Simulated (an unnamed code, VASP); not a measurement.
Two plane-wave programs on Cs2Bi2B3Ir2

```
Cs B Bi Ir
1.0
     4.96778    0.00000    0.00000
    -2.48389    4.30222    0.00000
     0.00000    0.00000   14.43136
Cs B Bi Ir
2 3 2 2
Cartesian
  2.4839 1.4341 4.6115
  0.0000 2.8681 9.8198
  -1.2419 2.1511 0.0000
  2.4839 0.0000 0.0000
  1.2419 2.1511 0.0000
  0.0000 0.0000 12.1431
  0.0000 0.0000 2.2883
  2.4839 1.4341 13.1406
  0.0000 2.8681 1.2907
```

Alike in both runs: functional PBE; k mesh 6 × 6 × 2; occupations gaussian, width 0.1 eV; no spin polarisation.

The unnamed code relaxed the structure, and its values are those at the end. VASP's run is a single point on that final structure, the one shown.

|  | VASP | unnamed code |
| --- | --- | --- |
| version | VASP 6.6.1 | unnamed code |
| potentials or method | VASP PAW PBE potentials, release 64 (Cs_sv, B, Bi_d, Ir) | scalar-relativistic, plane waves, PAW |
| plane-wave cutoff (eV) | 520 | 420 |
| valence electrons in the cell | 75 | 91 |

|  | VASP | unnamed code | unnamed code less VASP |
| --- | --- | --- | --- |
| gap on the k mesh at the Fermi level (eV) | none | none | - |
| pressure (GPa) | 0.2 | 0.0 | -0.23 |
| rms of the force components (eV/Å) | 0.064 | 0.000 | -0.0643 |

A gap of «none» marks a metal or a gap that the smearing closes. VASP's potentials hold 75 valence electrons a cell and the unnamed code's 91, so a difference there can come from the potentials and not from the codes.

Spin-orbit coupling is off throughout.

How long it took:

|  | unnamed code | VASP |
| --- | --- | --- |
| wall time | 84 s | not given |
| run on | 3 threads | 1 core |
| processor | Intel Xeon at 2.5 GHz (Skylake/Cascade Lake) | Intel Xeon 8259CL |
| launch command | `dft run input.yaml --threads 3 --pin off --max-ram 7680MiB --backend cpu --events-out ev --progress --plain --runs-dir out` | `mpirun -np 1 vasp_std > vasp.out` |

Each run was timed once on a shared host, so it is rough. The unnamed code's time covers its whole relaxation, of 7 steps. The unnamed code was a development build.
